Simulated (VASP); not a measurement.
Input of a VASP 6.6.1 run:

INCAR

```
PREC = Accurate ; ENCUT = 520
EDIFF = 1E-7 ; ISMEAR = -1
SIGMA = 0.05 ; LREAL = False
LASPH = True ; NELM = 100
ALGO = Normal ; ISIF = 2
LWAVE = False ; LCHARG = True
GGA = PE ; LELF = True
LVHAR = True ; NBANDS = 12
```

Contents of KPOINTS:

```
regular mesh
0
Gamma
  6 6 6
```

File POSCAR:

```
Sb
1.0
    2.1961699064      1.2679592867      3.8312163876
   -2.1961699064      1.2679592867      3.8312163876
    0.0000000000     -2.5359185733      3.8312163876
Sb
2
Direct
    0.2317049846      0.2317049846      0.2317049846
    0.7682950154      0.7682950154      0.7682950154
```

Potentials or basis: VASP PAW PBE potentials, release 64 (Sb).

Run with:

```bash
$ cat potpaw_PBE.64/Sb/POTCAR > POTCAR
$ mpirun -np 1 vasp_std > vasp.out
```

Q: Estimate the pressure.

A: 0.1 GPa.

Q: Estimate the band gap on the k mesh.

A: Zero (bands 5 and 6 overlap by 0.18 eV).

Q: Predict the largest force.

A: 0.036 eV/Å.

Forces in eV/Å, atoms in the order of the input:
```
Sb   0.000  0.000  0.036
Sb   0.000  0.000 -0.036
```

Caveat: spin-orbit coupling is left out, which moves the levels of the heavy elements.

Run time: the PBE single point behind this (2 atoms in its input) took 20 s of wall time on one MPI rank of Intel Xeon 8481C. The host was shared with other jobs, which can slow a run.
